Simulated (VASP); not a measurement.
# Fe in VASP: settings compared

The runs below take Fe through single point, with PBEsol+D3(BJ), PBEsol+D4, PBEsol.

Program: VASP 6.6.1. These are calculated values, not measurements. Logs are shortened: lines on timing, memory, paths and dates and some standing lists are left out, and cuts for length are marked.

## Step 1: The cell of the first run

The typed cell holds 1 atom: a = 2.767 Å, b = 2.397 Å, c = 2.397 Å, α = 70.52°, β = 54.74°, γ = 54.74°.

## Step 2: Single point, PBEsol+D3(BJ), collinear spin, ferromagnetic start

Contents of INCAR:

```
SYSTEM = Fe
PREC     = Accurate       ! precision mode
ENCUT    = 520            ! plane-wave cutoff, eV
EDIFF    = 1E-6           ! SCF threshold, eV
ISMEAR   = -1             ! smearing method
SIGMA    = 0.05           ! smearing width, eV
LREAL    = .False.        ! projectors in reciprocal space
LASPH    = .True.         ! aspherical terms in the spheres
NELM     = 150            ! most SCF steps
ALGO     = Normal         ! electronic algorithm
ISIF     = 2              ! what is computed and relaxed
LWAVE    = .False.        ! write WAVECAR
LCHARG   = .True.         ! write CHGCAR
ISPIN    = 2              ! spin polarisation
MAGMOM   = 3              ! initial moments
LORBIT   = 11             ! projections on sites
LMAXMIX  = 4              ! l up to which the mixer works
GGA      = PS             ! functional
IVDW     = 12             ! dispersion correction
LELF     = .True.         ! ELF
LVHAR    = .True.       
NBANDS   = 14             ! bands
```

Contents of KPOINTS:

```
regular mesh
0
Gamma
  13 13 13
  0 0 0
```

Contents of POSCAR:

```
Fe
1.0
    0.0000000000      1.9567208128      1.9568981664
    1.3840216465      0.0000000000      1.9568981664
    1.3840216465      1.9567208128      0.0000000000
Fe
1
Direct
    0.0000000000      0.0000000000      0.0000000000
```

Potentials or basis: VASP PAW PBE potentials, release 64 (Fe).

Command:

```bash
$ cat potpaw_PBE.64/Fe/POTCAR > POTCAR
$ mpirun -np 1 vasp_std > vasp.out
```

OUTCAR:

```text
SYSTEM = Fe
   PREC = Accurate
   ENCUT = 520
   EDIFF = 1E-6
   ISMEAR = -1
   LREAL = .False.
   LASPH = .True.
   NELM = 150
   ISIF = 2
   ISPIN = 2
   LORBIT = 11
   GGA = PS
   IVDW = 12
 IVDW          = 12

 ion  position               nearest neighbor table
   1  0.000  0.000  0.000-

  LATTYP: Found a face centered orthorhombic cell.
 ALAT       =     2.7680432930
 B/A-ratio  =     1.4137935037
 C/A-ratio  =     1.4139216474

  Lattice vectors:

 A1 = (   0.0000000000,   1.9567208128,   1.9568981664)
 A2 = (   1.3840216465,   0.0000000000,   1.9568981664)
 A3 = (   1.3840216465,   1.9567208128,   0.0000000000)

Analysis of symmetry for initial positions (statically):
=====================================================================
 Subroutine PRICEL returns:
 Original cell was already a primitive cell.

 Routine SETGRP: Setting up the symmetry group for a
 face centered orthorhombic supercell.

 Subroutine GETGRP returns: Found  8 space group operations
 (whereof  8 operations were pure point group operations)
 out of a pool of  8 trial point group operations.

The static configuration has the point symmetry D_2h.

Analysis of symmetry for dynamics (positions and initial velocities):
=====================================================================
 Subroutine PRICEL returns:
 Original cell was already a primitive cell.

 Routine SETGRP: Setting up the symmetry group for a
 face centered orthorhombic supercell.

 Subroutine GETGRP returns: Found  8 space group operations
 (whereof  8 operations were pure point group operations)
 out of a pool of  8 trial point group operations.

The dynamic configuration has the point symmetry D_2h.

Analysis of structural, dynamic, and magnetic symmetry:
=====================================================================
 Subroutine PRICEL returns:
 Original cell was already a primitive cell.

 Routine SETGRP: Setting up the symmetry group for a
 face centered orthorhombic supercell.

 Subroutine GETGRP returns: Found  8 space group operations
 (whereof  8 operations were pure point group operations)
 out of a pool of  8 trial point group operations.

The overall configuration has the point symmetry D_2h.

 Subroutine INISYM returns: Found  8 space group operations
 (whereof  8 operations are pure point group operations),
 and found     1 'primitive' translations

----------------------------------------------------------------------------------------

                                     Primitive cell

  volume of cell :      10.5991

  direct lattice vectors                    reciprocal lattice vectors
     0.000000000  1.956720813  1.956898166    -0.361266026  0.255529556  0.255506397
     1.384021646  0.000000000  1.956898166     0.361266026 -0.255529556  0.255506397
     1.384021646  1.956720813  0.000000000     0.361266026  0.255529556 -0.255506397

  length of vectors
     2.767346522  2.396865944  2.396721147     0.510971637  0.510971637  0.510971637

  position of ions in fractional coordinates (direct lattice)
     0.000000000  0.000000000  0.000000000

  ion indices of the primitive-cell ions
   primitive index   ion index
                 1           1

----------------------------------------------------------------------------------------

 KPOINTS: regular mesh

Automatic generation of k-mesh.
 Grid dimensions read from file:
 generate k-points for:   13   13   13

 Generating k-lattice:

  Cartesian coordinates                     Fractional coordinates (reciprocal lattice)
    -0.027789694  0.019656120  0.019654338     0.076923077 -0.000000000  0.000000000
     0.027789694 -0.019656120  0.019654338    -0.000000000  0.076923077  0.000000000
     0.027789694  0.019656120 -0.019654338     0.000000000  0.000000000  0.076923077

  Length of vectors
     0.039305511  0.039305511  0.039305511

  Shift w.r.t. Gamma in fractional coordinates (k-lattice)
     0.000000000  0.000000000  0.000000000

 Subroutine IBZKPT returns following result:
 ===========================================

 Found    343 irreducible k-points:

 Following reciprocal coordinates:
            Coordinates               Weight
  0.000000  0.000000  0.000000      1.000000
  0.076923  0.000000  0.000000      8.000000
  0.153846  0.000000  0.000000      8.000000
  0.230769 -0.000000  0.000000      8.000000
  0.307692  0.000000  0.000000      8.000000
  0.384615  0.000000  0.000000      8.000000
[... 16 lines left out ...]
  0.384615  0.153846  0.000000      8.000000
  0.461538  0.153846  0.000000      8.000000
 [... further k-points ...]
   k-points           NKPTS =    343   k-points in BZ     NKDIM =    343   number of bands    NBANDS=     14
   number of dos      NEDOS =    301   number of ions     NIONS =      1
   total plane-waves  NPLWV =   7776
   dimension x,y,z NGX =    24 NGY =   18 NGZ =   18
   dimension x,y,z NGXF=    48 NGYF=   36 NGZF=   36
   ions per type =               1
   NGX,Y,Z   is equivalent  to a cutoff of  14.42, 12.48, 12.49 a.u.
   NGXF,Y,Z  is equivalent  to a cutoff of  28.84, 24.97, 24.97 a.u.
 SYSTEM =  Fe
   PREC   = accura    normal or accurate (medium, high low for compatibility)
   ISTART =      0    job   : 0-new  1-cont  2-samecut
   ICHARG =      2    charge: 1-file 2-atom 10-const
   ISPIN  =      2    spin polarized calculation?
   LNONCOLLINEAR =      F non collinear calculations
   LSORBIT =      F    spin-orbit coupling
   LASPH  =      T    aspherical Exc in radial PAW
   ENCUT  =  520.0 eV  38.22 Ry    6.18 a.u.   5.15  4.46  4.46*2*pi/ulx,y,z
   NELM   =    150;   NELMIN=  2; NELMDL= -5     # of ELM steps
   EDIFF  = 0.1E-05   stopping-criterion for ELM
   LREAL  =      F    real-space projection
   EDIFFG = 0.1E-04   stopping-criterion for IOM
   NSW    =      0    number of steps for IOM
   IBRION =     -1    ionic relax: 0-MD 1-quasi-New 2-CG
   NFREE  =      0    steps in history (QN), initial steepest desc. (CG)
   ISIF   =      2    stress and relaxation
   ISYM   =      2    0-nonsym 1-usesym 2-fastsym
   POTIM  = 0.5000    time-step for ionic-motion
   TEBEG  =    0.0;   TEEND  =   0.0 temperature during run
   PSTRESS=    0.0 pullay stress
   NELECT =       8.0000    total number of electrons
   NUPDOWN=      -1.0000    fix difference up-down
   EMIN   =  10.00;   EMAX   =-10.00  energy-range for DOS
   EFERMI =   0.00;   METHOD = LEGACY
   ISMEAR =    -1;   SIGMA  =   0.05  broadening in eV -4-tet -1-fermi 0-gaus
   EFERMI_NEDOS =   21; number of points for ismear=-14 and -15
   IALGO  =     38    algorithm
   IMIX   =      4    mixing-type and parameters
     AMIX     =   0.40;   BMIX     =  1.00
     AMIX_MAG =   1.60;   BMIX_MAG =  1.00
  volume/ion in A,a.u.               =      10.60        71.53
  Fermi-wavevector in a.u.,A,eV,Ry     =   1.490556  2.816742 30.228824  2.221756
  Thomas-Fermi vector in A             =   2.603323
   LORBIT       =     11    0 simple, 1 ext, 2 COOP (PROOUT), +10 PAW based schemes
   GGA     = PS    functional components
   LHFCALC =     F    Hartree Fock is set to
   AEXX    =    0.0000 exact exchange contribution
   IVDW    =    12    specifies the selected vdW correction
   LEPSILON=     F    determine dielectric tensor
   LRPA    =     F    only Hartree local field effects (RPA)
 spin polarized calculation
  energy-cutoff  :      520.00
  volume of cell :       10.60
 maximum number of plane-waves:       321
 NGX is ok and might be reduce to    24

 number of electron       7.9999999 magnetization       2.0405495

 Free energy of the ion-electron system (eV)
  ---------------------------------------------------
  ext. energy  EPLUGINS =         0.00000000
  ---------------------------------------------------
  free energy    TOTEN  =        -8.91973883 eV

  energy without entropy =       -8.91123575  energy(sigma->0) =       -8.91548729

 E-fermi :   6.4781     XC(G=0): -13.6786

 val. band max:        6.4611974192   @ k =  -0.4615   0.2308   0.3077
 cond. band min:       6.4780880427   @ k =  -0.0769   0.1538   0.1538
 fundamental gap:      0.0168906235
 Fermi energy:         6.4780722131

 spin component 1

 k-point     1 :       0.0000    0.0000    0.0000
  band No.  band energies     occupation
      1      -2.5258      1.00000
      2       3.9805      1.00000
      3       3.9814      1.00000
      4       3.9825      1.00000
      5       5.3819      1.00000
      6       5.3834      1.00000
      7      32.0142      0.00000
      8      32.0189      0.00000
      9      32.0216      0.00000
     10      37.5864      0.00000
     11      37.5900      0.00000
     12      40.2815      0.00000
     13      40.2823      0.00000
     14      40.2910      0.00000

 k-point     2 :       0.0769    0.0000    0.0000
  band No.  band energies     occupation
      1      -2.2674      1.00000
      2       3.9064      1.00000
      3       3.9730      1.00000
      4       4.1281      1.00000
      5       5.3085      1.00000
      6       5.3892      1.00000
      7      30.5472      0.00000
      8      31.6681      0.00000
      9      31.8992      0.00000
     10      36.8649      0.00000
[... 362 lines left out ...]
 k-point    24 :       0.4615    0.1538    0.0000
  band No.  band energies     occupation
      1       1.5673      1.00000
      2       2.9336      1.00000
      3       3.9254      1.00000
      4       5.3179      1.00000
      5       5.8175      1.00000
      6       7.9725      0.00000
      7      17.3741      0.00000
      8      22.1857      0.00000
      9      27.3038      0.00000
     10      32.9304      0.00000
     11      38.1890      0.00000
     12      40.1940      0.00000
     13      46.5495      0.00000
     14      49.5812      0.00000

 [... further k-points ...]

 spin component 2

 k-point     1 :       0.0000    0.0000    0.0000
  band No.  band energies     occupation
      1      -2.2658      1.00000
      2       5.7468      1.00000
      3       5.7479      1.00000
      4       5.7494      1.00000
      5       7.9041      0.00000
      6       7.9064      0.00000
      7      31.9448      0.00000
      8      31.9496      0.00000
      9      31.9524      0.00000
     10      37.9138      0.00000
     11      37.9167      0.00000
     12      40.9778      0.00000
     13      40.9785      0.00000
     14      40.9872      0.00000

 k-point     2 :       0.0769    0.0000    0.0000
  band No.  band energies     occupation
      1      -2.0059      1.00000
      2       5.6605      1.00000
      3       5.7310      1.00000
      4       5.9057      0.99999
      5       7.8102      0.00000
      6       7.9126      0.00000
      7      30.6747      0.00000
      8      31.6645      0.00000
      9      31.9040      0.00000
     10      37.2513      0.00000
[... 362 lines left out ...]
 k-point    24 :       0.4615    0.1538    0.0000
  band No.  band energies     occupation
      1       2.5672      1.00000
      2       4.5106      1.00000
      3       5.1852      1.00000
      4       7.5966      0.00000
      5       8.2382      0.00000
      6       9.6464      0.00000
      7      18.3445      0.00000
      8      22.7960      0.00000
      9      27.8255      0.00000
     10      33.2977      0.00000
     11      38.5628      0.00000
     12      40.7131      0.00000
     13      46.9540      0.00000
     14      50.2182      0.00000

 [... further k-points ...]

------------------------ aborting loop because EDIFF is reached ----------------------------------------

 Edisp (eV)   -0.35583

 E8    (eV) :    -0.2384

  FORCE on cell =-STRESS in cart. coord.  units (eV):
  Direction    XX          YY          ZZ          XY          YZ          ZX
  --------------------------------------------------------------------------------------
  -------------------------------------------------------------------------------------
  Total      -0.07870    -0.07588    -0.07754     0.00000     0.00000     0.00000
  in kB     -11.89633   -11.47004   -11.72038     0.00000     0.00000     0.00000
  external pressure =      -11.70 kB  Pullay stress =        0.00 kB

 VOLUME and BASIS-vectors are now :
 -----------------------------------------------------------------------------
  energy-cutoff  :      520.00
  volume of cell :       10.60
      direct lattice vectors                 reciprocal lattice vectors
     0.000000000  1.956720813  1.956898166    -0.361266026  0.255529556  0.255506397
     1.384021646  0.000000000  1.956898166     0.361266026 -0.255529556  0.255506397
     1.384021646  1.956720813  0.000000000     0.361266026  0.255529556 -0.255506397

 POSITION                                       TOTAL-FORCE (eV/Angst)
 -----------------------------------------------------------------------------------
      0.00000      0.00000      0.00000        -0.000000      0.000000      0.000000
 -----------------------------------------------------------------------------------
    total drift:                                0.000000      0.000000     -0.000000

  FREE ENERGIE OF THE ION-ELECTRON SYSTEM (eV)
  ---------------------------------------------------
  free  energy   TOTEN  =        -9.2755735864 eV

  energy  without entropy=       -9.2670705023  energy(sigma->0) =       -9.27132204

 total charge

# of ion       s       p       d       tot
------------------------------------------
    1        0.520   0.609   6.298   7.427

 magnetization (x)

# of ion       s       p       d       tot
------------------------------------------
    1       -0.013  -0.051   2.083   2.019
```

It took 53 s on 1 thread of Intel Xeon Platinum 8559C (Emerald Rapids), shared host; peak memory 0.21 GiB.

Results:

- Free energy: -9.2756 eV
- Pressure: -1.2 GPa
- Net moment: 2.04 μB per cell
- Site moments: Fe +2.02 μB
- Valence electrons inside the program's atomic spheres: Fe 7.43
- Dispersion energy per atom: -0.356 eV

Caveat: three body term missing; the PAW data sets were made with another functional, which shifts forces and pressure a little.

(Continued in part 2 of 2.)
